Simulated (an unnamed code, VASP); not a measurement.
**HfO2 in VASP and in the unnamed code**

INCAR

```
SYSTEM = HfO2
PREC = Accurate
ENCUT = 520
EDIFF = 1E-7
ISMEAR = 0
SIGMA = 0.02
LREAL = .FALSE.
LASPH = .TRUE.
NELM = 120
ALGO = Normal
ISIF = 2
LWAVE = .FALSE.
LCHARG = .FALSE.
LDIPOL = .TRUE.
IDIPOL = 3
DIPOL = 0.5 0.5 0.500
GGA = PE
IVDW = 12
IBRION = 2
NSW = 60
EDIFFG = -0.01
GGA_COMPAT = .FALSE.
NELMIN = 4
NELMDL = -8
KPAR = 4
```

The input KPOINTS:

```
regular mesh
0
G
  12 12 1
  0 0 0
```

File POSCAR:

```
HfO2
1.0
    3.0466128609      0.0000000000      0.0000000000
   -1.5233064305      2.6922899317      0.0000000000
    0.0000000000      0.0000000000     32.0000000000
Hf O
1 2
Direct
    0.0000000000      0.0000000000      0.5000000000
    0.3333333333      0.6666666667      0.5364265751
    0.3333333333      0.6666666667      0.4635734249
```

Input for the unnamed code:

```yaml
crystal:
  lattice:
    - [3.0466128609, 0.0, 0.0]
    - [-1.5233064305, 2.6922899317, 0.0]
    - [0.0, 0.0, 32.0]
  atoms:
    - { symbol: Hf, position: [0.0, 0.0, 0.5] }
    - { symbol: O, position: [0.3333333333, 0.6666666667, 0.5364265751] }
    - { symbol: O, position: [0.3333333333, 0.6666666667, 0.4635734249] }
  periodic: [true, true, false]
basis:
  ecutwfc: 420
kpoints:
  mp_grid: { grid: [12, 12, 1] }
  band_path:
    path:
      - [0, 0, 0]
      - [0.5, 0, 0]
      - [0.3333333333333, 0.3333333333333, 0]
      - [0, 0, 0]
    npoints: 8
hamiltonian:
  xc: pbe
  dispersion: d3bj
scf:
  occupations: { method: gaussian, width: 0.02 }
output:
  forces: true
  stress: true
  eigenvalues: true
  write_density: true
  write_potential: true
  elf: true
  volumetric_format: npy
relax:
  adjacent_minimum: "off"
  f_tol: 0.01
  max_steps: 40
```

Change from the starting cell: strain along x -0.020, atoms relaxed.

Alike in both runs: task relaxation of the atoms; functional PBE; dispersion D3(BJ); k mesh 12 × 12 × 1; occupations gaussian, width 0.02 eV; no spin polarisation.

|  | VASP | unnamed code |
| --- | --- | --- |
| version | VASP 6.6.1 | unnamed code |
| potentials or method | VASP PAW PBE potentials, release 64 (Hf_pv, O), cutoff 520 eV | scalar-relativistic, plane waves, PAW |
| valence electrons in the cell | 22 | 38 |

```tsv
	VASP	unnamed code	unnamed code less VASP
gap on the k mesh at the Fermi level, each at its own relaxed structure (eV)	2.07	2.11	+0.044
```

VASP's potentials hold 22 valence electrons a cell and the unnamed code's 38, so a difference there can come from the potentials and not from the codes. The unnamed code's warnings: stress scf threshold loose, xc potential rough in thin density.

Neither program's run includes spin-orbit coupling.

Cost of the runs:

- unnamed code: 126 s of wall time on 1 thread of an Intel Xeon Platinum 8259CL (Skylake/Cascade Lake), started by `dft run input.yaml --threads 1 --pin off --max-ram 2560MiB --backend cpu --events-out ev --progress --plain --runs-dir out`.

Each run was timed once on a host shared with other jobs, which can slow it. The unnamed code's time covers its whole relaxation, of 5 steps. The unnamed code was a development build. These times show the scale of the cost.
